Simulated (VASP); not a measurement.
A run of VASP 6.6.1:

INCAR

```
SYSTEM = Mn
ALGO = Normal
EDIFF = 1E-7
ENCUT = 520
GGA = PE
ISIF = 2
ISMEAR = -1
ISPIN = 2
LASPH = .True.
LCHARG = .False.
LMAXMIX = 4
LORBIT = 11
LREAL = .False.
LWAVE = .False.
MAGMOM = 4 4
NBANDS = 24
NELM = 150
PREC = Accurate
SIGMA = 0.05
```

File KPOINTS:

```
k-points
0
Gamma
  13 13 13
  0 0 0
```

Contents of POSCAR:

```
Mn
1.0
    0.0000000000      2.5083175197      2.5083175197
    2.5083175197      0.0000000000      2.5083175197
    2.5083175197      2.5083175197      0.0000000000
Mn
2
Direct
    0.0000000000      0.0000000000      0.0000000000
    0.2500000000      0.2500000000      0.2500000000
```

Potentials or basis: VASP PAW PBE potentials, release 64 (Mn_pv).

Launch:

```sh
$ cat potpaw_PBE.64/Mn_pv/POTCAR > POTCAR
$ mpirun -np 1 vasp_std > vasp.out
```

Hardware: 1 thread of AMD EPYC 7R43 64-Core Processor (Zen 3) (shared host).

Problem. How long does it take, and how much memory?

Solution. Run time: 2.1 min on 1 thread of AMD EPYC 7R43 64-Core Processor (Zen 3) (shared host), peak memory 0.19 GiB. Counts: scf iterations 16, k points 84.
